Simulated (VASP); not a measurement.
## HfSi (WC type): relaxation of cell and atoms with PBEsol

The system is HfSi (WC type).

```
Hf Si
1.0
     2.93540    0.00000    0.00000
    -1.46770    2.54213    0.00000
     0.00000    0.00000    2.87669
Hf Si
1 1
Direct
  0.00000 0.00000 0.00000
  0.33333 0.66667 0.50000
```

* Program: VASP 6.6.1
* Task: relaxation of cell and atoms
* Functional: PBEsol
* Potentials or basis: VASP PAW PBE potentials, release 64 (Hf_pv, Si)
* Cutoff: 500 eV
* k mesh: 15 × 15 × 13
* Occupations: fermi-dirac, width 0.1 eV
* Spin: no spin polarisation
* Target pressure: 190 GPa
* Dipole correction: no
* Further INCAR settings: ALGO = Normal; EDIFF = 1e-07; IBRION = 2; EDIFFG = -0.005; NSW = 60; ISIF = 3

The relaxed volume is 10.24 Å³/atom. The relaxed cell is a = 2.451 Å, b = 2.451 Å, c = 3.933 Å, α = 90.00°, β = 90.00°, γ = 120.00°, the space group after relaxing (to 0.1 Å) is P-6m2 (No. 187) and the energy change on relaxing (the run minimises the enthalpy) is -881.1 meV/atom. The ionic steps are 20, the pressure after relaxing is 190.0 GPa and the band gap on the k mesh is zero (bands 7 and 8 overlap by 4.94 eV).

Stress tensor (GPa, compression positive):
```
190.06   0.00   0.00
  0.00 190.06   0.00
  0.00   0.00 189.95
```

The path:
```tsv
step	energy change (eV)	largest force (eV/Å)	pressure (GPa)	volume (Å³)
1	0.0000	0.0000	202.42	21.47
2	-3.8545	0.0000	122.27	23.74
3	-3.9691	0.0000	119.62	23.82
4	-4.0852	0.0000	119.58	23.65
5	-4.0791	0.0000	124.09	22.94
6	-0.4469	0.0000	182.40	20.70
7	-3.8752	0.0000	128.25	22.62
8	-3.7458	0.0000	130.45	22.48
9	-2.9719	0.0000	154.85	21.60
10	-2.0720	0.0000	182.51	20.75
11	-1.9270	0.0000	186.92	20.63
12	-1.9021	0.0000	187.42	20.60
13	-1.8206	0.0000	189.03	20.52
14	-1.6258	0.0000	192.60	20.36
15	-1.7566	0.0000	190.23	20.47
16	-1.7528	0.0000	190.30	20.46
17	-1.7630	0.0000	189.99	20.47
18	-1.7611	0.0000	190.04	20.47
19	-1.7613	0.0000	190.04	20.47
20	-1.7621	0.0000	190.02	20.47
```

Final structure:
```yaml
crystal:
  lattice:
    - [2.45148, 0.00000, 0.00000]
    - [-1.22574, 2.12305, 0.00000]
    - [0.00000, 0.00000, 3.93333]
  atoms:
    - { symbol: Hf, position: [0.00000, 0.00000, 0.00000] }
    - { symbol: Si, position: [0.33333, 0.66667, 0.50000] }
```

Levels at points of the mesh, in eV from the Fermi level:
```csv
k point,band 3,band 4,band 5,band 6,band 7,band 8,band 9,band 10,band 11
"(0.00, 0.00, 0.00)",-27.10,-15.25,-4.85,-1.96,1.91,1.91,7.68,8.04,8.04
```

Wall time 5.1 min on 1 thread of AMD EPYC 9R45 96-Core Processor (Zen 5), with other jobs on the host, peak memory 0.17 GiB.

Caveat: the cell is relaxed towards a set pressure, so the run minimises the enthalpy, not the energy; a cell axis changed by over 15 % at a fixed basis, so the end point is rough; the PAW data sets were made with another functional, which shifts forces and pressure a little; spin-orbit coupling is left out, which moves the levels of the heavy elements.
